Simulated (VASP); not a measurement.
# GaN (R3m) in VASP: further runs

GaN is run at these levels: PBE; tasks: single point.

All numbers are computed with VASP 6.6.1; they aren't measurements. Logs are shortened: lines on timing, memory, paths and dates and some standing lists are left out, and cuts for length are marked.

## (1) The cell of the first run

It takes space group R3m (No. 160, trigonal). Conventional cell: a = 3.605 Å, b = 3.605 Å, c = 6.270 Å, α = 90.00°, β = 90.00°, γ = 120.00°. Within 2.1 Å of Ga (site symmetry 3m) lie 1 N at 1.57 Å. Within 2.1 Å of N (site symmetry 3m) lie 1 Ga at 1.57 Å.

## (2) Single point, PBE

Input file INCAR:

```
PREC     = Accurate       # precision mode
ENCUT    = 520            # plane-wave cutoff, eV
EDIFF    = 1E-6           # SCF threshold, eV
ISMEAR   = 0              # smearing method
SIGMA    = 0.05           # smearing width, eV
LREAL    = False          # projectors in reciprocal space
LASPH    = True           # aspherical terms in the spheres
NELM     = 100            # most SCF steps
ALGO     = Normal         # electronic algorithm
ISIF     = 2              # what is computed and relaxed
LWAVE    = False          # write WAVECAR
LCHARG   = False          # write CHGCAR
GGA      = PE             # functional
NBANDS   = 16             # bands
```

Input file KPOINTS:

```
regular mesh
0
Gamma
  12 12 12
```

Input file POSCAR:

```
GaN
1.0
   -0.4928596839      2.0564145432      2.0564145432
    2.0564145432     -0.4928596839      2.0564145432
    2.0564145432      2.0564145432     -0.4928596839
Ga N
1 1
Direct
    0.0000000000      0.0000000000      0.0000000000
    0.7500000000      0.7500000000      0.7500000000
```

Potentials or basis: VASP PAW PBE potentials, release 64 (Ga_d, N).

Started as:

```
$ cat potpaw_PBE.64/Ga_d/POTCAR potpaw_PBE.64/N/POTCAR > POTCAR
$ mpirun -np 1 vasp_std > vasp.out
```

OUTCAR:

```text
PREC = Accurate
   ENCUT = 520
   EDIFF = 1E-6
   ISMEAR = 0
   LREAL = False
   LASPH = True
   NELM = 100
   ISIF = 2
   GGA = PE

 ion  position               nearest neighbor table
   1  0.000  0.000  0.000-   2 1.57   2 2.15   2 2.15   2 2.15
   2  0.750  0.750  0.750-   1 1.57   1 2.15   1 2.15   1 2.15

  LATTYP: Found a trigonal (rhomboedric) cell.
 ALAT       =     2.9496766289
 COS(alpha) =     0.2530624440

  Lattice vectors:

 A1 = (  -0.4928596839,   2.0564145432,   2.0564145432)
 A2 = (   2.0564145432,  -0.4928596839,   2.0564145432)
 A3 = (   2.0564145432,   2.0564145432,  -0.4928596839)

Analysis of symmetry for initial positions (statically):
=====================================================================
 Subroutine PRICEL returns:
 Original cell was already a primitive cell.

 Routine SETGRP: Setting up the symmetry group for a
 trigonal (rhombohedral) supercell.

 Subroutine GETGRP returns: Found  6 space group operations
 (whereof  6 operations were pure point group operations)
 out of a pool of 12 trial point group operations.

The static configuration has the point symmetry C_3v.

Analysis of symmetry for dynamics (positions and initial velocities):
=====================================================================
 Subroutine PRICEL returns:
 Original cell was already a primitive cell.

 Routine SETGRP: Setting up the symmetry group for a
 trigonal (rhombohedral) supercell.

 Subroutine GETGRP returns: Found  6 space group operations
 (whereof  6 operations were pure point group operations)
 out of a pool of 12 trial point group operations.

The dynamic configuration has the point symmetry C_3v.

 Subroutine INISYM returns: Found  6 space group operations
 (whereof  6 operations are pure point group operations),
 and found     1 'primitive' translations

----------------------------------------------------------------------------------------

                                     Primitive cell

  volume of cell :      23.5255

  direct lattice vectors                    reciprocal lattice vectors
    -0.492859684  2.056414543  2.056414543    -0.169430530  0.222837979  0.222837979
     2.056414543 -0.492859684  2.056414543     0.222837979 -0.169430530  0.222837979
     2.056414543  2.056414543 -0.492859684     0.222837979  0.222837979 -0.169430530

  length of vectors
     2.949676629  2.949676629  2.949676629     0.357799154  0.357799154  0.357799154

  position of ions in fractional coordinates (direct lattice)
     0.000000000  0.000000000  0.000000000
     0.750000000  0.750000000  0.750000000

  ion indices of the primitive-cell ions
   primitive index   ion index
                 1           1
                 2           2

----------------------------------------------------------------------------------------

 KPOINTS: regular mesh

Automatic generation of k-mesh.
 Grid dimensions read from file:
 generate k-points for:   12   12   12

 Generating k-lattice:

  Cartesian coordinates                     Fractional coordinates (reciprocal lattice)
    -0.014119211  0.018569832  0.018569832     0.083333333  0.000000000  0.000000000
     0.018569832 -0.014119211  0.018569832     0.000000000  0.083333333  0.000000000
     0.018569832  0.018569832 -0.014119211     0.000000000  0.000000000  0.083333333

  Length of vectors
     0.029816596  0.029816596  0.029816596

  Shift w.r.t. Gamma in fractional coordinates (k-lattice)
     0.000000000  0.000000000  0.000000000

 Subroutine IBZKPT returns following result:
 ===========================================

 Found    189 irreducible k-points:

 Following reciprocal coordinates:
            Coordinates               Weight
  0.000000  0.000000  0.000000      1.000000
  0.083333  0.000000 -0.000000      6.000000
  0.166667  0.000000  0.000000      6.000000
  0.250000 -0.000000 -0.000000      6.000000
  0.333333  0.000000  0.000000      6.000000
  0.416667 -0.000000 -0.000000      6.000000
[... 16 lines left out ...]
  0.500000  0.166667 -0.000000     12.000000
 -0.416667  0.166667 -0.000000     12.000000
 [... further k-points ...]
   k-points           NKPTS =    189   k-points in BZ     NKDIM =    189   number of bands    NBANDS=     16
   number of dos      NEDOS =    301   number of ions     NIONS =      2
   total plane-waves  NPLWV =  13824
   dimension x,y,z NGX =    24 NGY =   24 NGZ =   24
   dimension x,y,z NGXF=    48 NGYF=   48 NGZF=   48
   ions per type =               1   1
   NGX,Y,Z   is equivalent  to a cutoff of  13.53, 13.53, 13.53 a.u.
   NGXF,Y,Z  is equivalent  to a cutoff of  27.05, 27.05, 27.05 a.u.
 SYSTEM =  unknown system
   PREC   = accura    normal or accurate (medium, high low for compatibility)
   ISTART =      0    job   : 0-new  1-cont  2-samecut
   ICHARG =      2    charge: 1-file 2-atom 10-const
   ISPIN  =      1    spin polarized calculation?
   LNONCOLLINEAR =      F non collinear calculations
   LSORBIT =      F    spin-orbit coupling
   LASPH  =      T    aspherical Exc in radial PAW
   ENCUT  =  520.0 eV  38.22 Ry    6.18 a.u.   5.48  5.48  5.48*2*pi/ulx,y,z
   NELM   =    100;   NELMIN=  2; NELMDL= -5     # of ELM steps
   EDIFF  = 0.1E-05   stopping-criterion for ELM
   LREAL  =      F    real-space projection
   EDIFFG = 0.1E-04   stopping-criterion for IOM
   NSW    =      0    number of steps for IOM
   IBRION =     -1    ionic relax: 0-MD 1-quasi-New 2-CG
   NFREE  =      0    steps in history (QN), initial steepest desc. (CG)
   ISIF   =      2    stress and relaxation
   ISYM   =      2    0-nonsym 1-usesym 2-fastsym
   POTIM  = 0.5000    time-step for ionic-motion
   TEBEG  =    0.0;   TEEND  =   0.0 temperature during run
   PSTRESS=    0.0 pullay stress
   NELECT =      18.0000    total number of electrons
   NUPDOWN=      -1.0000    fix difference up-down
   EMIN   =  10.00;   EMAX   =-10.00  energy-range for DOS
   EFERMI =   0.00;   METHOD = LEGACY
   ISMEAR =     0;   SIGMA  =   0.05  broadening in eV -4-tet -1-fermi 0-gaus
   EFERMI_NEDOS =   21; number of points for ismear=-14 and -15
   IALGO  =     38    algorithm
   IMIX   =      4    mixing-type and parameters
     AMIX     =   0.40;   BMIX     =  1.00
     AMIX_MAG =   1.60;   BMIX_MAG =  1.00
  volume/ion in A,a.u.               =      11.76        79.38
  Fermi-wavevector in a.u.,A,eV,Ry     =   1.497337  2.829557 30.504523  2.242019
  Thomas-Fermi vector in A             =   2.609238
   LORBIT       =      0    0 simple, 1 ext, 2 COOP (PROOUT), +10 PAW based schemes
   GGA     = PE    functional components
   LHFCALC =     F    Hartree Fock is set to
   AEXX    =    0.0000 exact exchange contribution
   IVDW    =     0    specifies the selected vdW correction
   LEPSILON=     F    determine dielectric tensor
   LRPA    =     F    only Hartree local field effects (RPA)
 non-spin polarized calculation
 Gauss-broadening in eV      SIGMA  =   0.05
  energy-cutoff  :      520.00
  volume of cell :       23.53
 maximum number of plane-waves:       647
 NGX is ok and might be reduce to    24
   NGX = 11   NGY = 11   NGZ = 11

 number of electron      17.9999993 magnetization

 Free energy of the ion-electron system (eV)
  ---------------------------------------------------
  ext. energy  EPLUGINS =         0.00000000
  ---------------------------------------------------
  free energy    TOTEN  =        -9.62380513 eV

  energy without entropy =       -9.62380513  energy(sigma->0) =       -9.62380513

 E-fermi :   5.2915     XC(G=0): -11.4835

 val. band max:        5.1065517231   @ k =   0.0833   0.0000  -0.0000
 cond. band min:       5.4645762438   @ k =   0.0000   0.0000   0.0000
 fundamental gap:      0.3580245208
 Fermi energy:         5.2915457008

 k-point     1 :       0.0000    0.0000    0.0000
  band No.  band energies     occupation
      1     -11.6317      2.00000
      2      -8.8610      2.00000
      3      -8.8610      2.00000
      4      -8.4427      2.00000
      5      -8.3926      2.00000
      6      -8.3926      2.00000
[... 8 lines left out ...]
     15      22.8534      0.00000
     16      24.2900      0.00000

 k-point     2 :       0.0833    0.0000   -0.0000
  band No.  band energies     occupation
      1     -11.5868      2.00000
      2      -8.8587      2.00000
      3      -8.8415      2.00000
      4      -8.4450      2.00000
      5      -8.3962      2.00000
      6      -8.3559      2.00000
[... 8 lines left out ...]
     15      22.5891      0.00000
     16      25.0031      0.00000

 k-point     3 :       0.1667    0.0000    0.0000
  band No.  band energies     occupation
      1     -11.4674      2.00000
      2      -8.8531      2.00000
      3      -8.7875      2.00000
      4      -8.4482      2.00000
      5      -8.4055      2.00000
      6      -8.2377      2.00000
[... 8 lines left out ...]
     15      22.3595      0.00000
     16      25.3473      0.00000

 k-point     4 :       0.2500   -0.0000   -0.0000
  band No.  band energies     occupation
      1     -11.3140      2.00000
      2      -8.8470      2.00000
      3      -8.7159      2.00000
      4      -8.4506      2.00000
      5      -8.4164      2.00000
      6      -8.0102      2.00000
[... 8 lines left out ...]
     15      22.4044      0.00000
     16      24.7732      0.00000
[... 324 lines left out ...]
 k-point    22 :       0.4167    0.1667    0.0000
  band No.  band energies     occupation
      1     -11.0313      2.00000
      2      -8.7925      2.00000
      3      -8.5698      2.00000
      4      -8.4974      2.00000
      5      -8.4272      2.00000
      6      -7.2550      2.00000
[... 8 lines left out ...]
     15      22.9865      0.00000
     16      24.8677      0.00000

 k-point    23 :       0.5000    0.1667   -0.0000
  band No.  band energies     occupation
      1     -10.9968      2.00000
      2      -8.7939      2.00000
      3      -8.5606      2.00000
      4      -8.4851      2.00000
      5      -8.4340      2.00000
      6      -6.9645      2.00000
[... 8 lines left out ...]
     15      22.6598      0.00000
     16      25.4129      0.00000

 k-point    24 :      -0.4167    0.1667   -0.0000
  band No.  band energies     occupation
      1     -11.0113      2.00000
      2      -8.7950      2.00000
      3      -8.5783      2.00000
      4      -8.4806      2.00000
      5      -8.4354      2.00000
      6      -6.9850      2.00000
[... 8 lines left out ...]
     15      22.3853      0.00000
     16      25.8306      0.00000

 [... further k-points ...]
[... 5 lines left out ...]
  --------------------------------------------------------------------------------------
  -------------------------------------------------------------------------------------
  Total        5.4229935      5.4229935      5.4229935      8.3009237      8.3009237      8.3009237
  in kB      369.3275106    369.3275106    369.3275106    565.3260458    565.3260458    565.3260458
  external PRESSURE =     369.3275106 kB  Pullay stress =       0.0000000 kB

 VOLUME and BASIS-vectors are now :
 -----------------------------------------------------------------------------
  energy-cutoff  :      520.00
  volume of cell :       23.53
      direct lattice vectors                 reciprocal lattice vectors
    -0.492859684  2.056414543  2.056414543    -0.169430530  0.222837979  0.222837979
     2.056414543 -0.492859684  2.056414543     0.222837979 -0.169430530  0.222837979
     2.056414543  2.056414543 -0.492859684     0.222837979  0.222837979 -0.169430530

 POSITION                                       TOTAL-FORCE (eV/Angst)
 -----------------------------------------------------------------------------------
      0.00000      0.00000      0.00000         6.279854      6.279854      6.279854
      2.71498      2.71498      2.71498        -6.279854     -6.279854     -6.279854
 -----------------------------------------------------------------------------------
    total drift:                               -0.000100     -0.000100     -0.000099

  FREE ENERGIE OF THE ION-ELECTRON SYSTEM (eV)
  ---------------------------------------------------
  free  energy   TOTEN  =        -9.6238051287 eV

  energy  without entropy=       -9.6238051285  energy(sigma->0) =       -9.62380513
```

Wall time 46 s (1 thread of Intel Xeon Platinum 8259CL at 2.50GHz (Skylake/Cascade Lake), shared host); peak memory 0.19 GiB.

Results:

* Free energy: -9.6238 eV
* Pressure: 36.9 GPa
* Largest force: 10.877 eV/Å
* Band gap on the k mesh: 0.36 eV, indirect (least direct gap 0.44 eV)

Forces on the atoms (eV/Å):
```
Ga   6.280  6.280  6.280
N   -6.280 -6.280 -6.280
```

Levels at points of the mesh, in eV from the valence-band top:
| k point | band 7 | band 8 | band 9 | band 10 | band 11 | band 12 |
| --- | --- | --- | --- | --- | --- | --- |
| (0.00, 0.00, 0.00) | -0.23 | -0.23 | -0.08 | 0.36 | 7.99 | 7.99 |
| (0.50, 0.00, 0.00) | -7.07 | -0.39 | -0.27 | 4.19 | 7.36 | 9.64 |
| (0.50, 0.50, 0.00) | -5.83 | -4.04 | -0.88 | 2.14 | 7.90 | 10.92 |
| (0.50, 0.50, 0.50) | -5.79 | -2.47 | -2.47 | 2.37 | 7.27 | 7.27 |

Caveat: forces of over 1 eV/Å act on the atoms, so gaps and moduli don't describe the material at rest.

## (3) Single point, PBE

Input file INCAR:

```
PREC = Accurate ; ENCUT = 520
EDIFF = 1E-6 ; ISMEAR = 0
SIGMA = 0.05 ; LREAL = F
LASPH = T ; NELM = 60
ALGO = Normal ; ISIF = 2
LWAVE = F ; LCHARG = F
GGA = PE ; NBANDS = 16
```

KPOINTS is that of step 2.

Input file POSCAR:

```
GaN
1.0
    0.5543561863      2.5824885750      2.5824885750
    2.5824885750      0.5543561863      2.5824885750
    2.5824885750      2.5824885750      0.5543561863
Ga N
1 1
Direct
    0.0000000000      0.0000000000      0.0000000000
    0.7500000000      0.7500000000      0.7500000000
```

Potentials or basis: VASP PAW PBE potentials, release 64 (Ga_d, N).

Started as:

```
$ cat potpaw_PBE.64/Ga_d/POTCAR potpaw_PBE.64/N/POTCAR > POTCAR
$ mpirun -np 1 vasp_std > vasp.out
```

Wall time 1.7 min (1 thread of Intel Xeon Platinum 8259CL at 2.50GHz (Skylake/Cascade Lake), shared host); peak memory 0.21 GiB.

It converged, with:

- Free energy: -10.4930 eV
- Pressure: 24.2 GPa
- Largest force: 0.077 eV/Å
- Band gap on the k mesh: zero (band 9 reaches 5.78 eV, above the bottom of band 10 at 5.51 eV)

Forces on the atoms (eV/Å):
```
Ga  -0.044 -0.044 -0.044
N    0.044  0.044  0.044
```

Stress tensor (GPa, compression positive):
```
 24.25 -28.92 -28.92
-28.92  24.25 -28.92
-28.92 -28.92  24.25
```

Levels at points of the mesh, in eV from the Fermi level:
```
           k point  band 5  band 6  band 7  band 8  band 9  band 10  band 11  band 12  band 13  band 14
(0.00, 0.00, 0.00)  -13.99  -13.99   -2.70   -1.29    0.12     0.12     8.61    12.80    12.80    14.61
(0.50, 0.00, 0.00)  -13.84  -12.13   -7.39   -2.15   -1.45     2.16     6.18     9.91    11.15    14.01
(0.50, 0.50, 0.00)  -13.84  -12.04   -6.82   -3.77   -1.92     1.79     6.60     9.21    13.65    14.55
(0.50, 0.50, 0.50)  -13.99  -13.72   -7.86   -0.09   -0.09     4.60     7.58    13.02    13.02    17.67
```

(Part 1 of 3 ends here.)
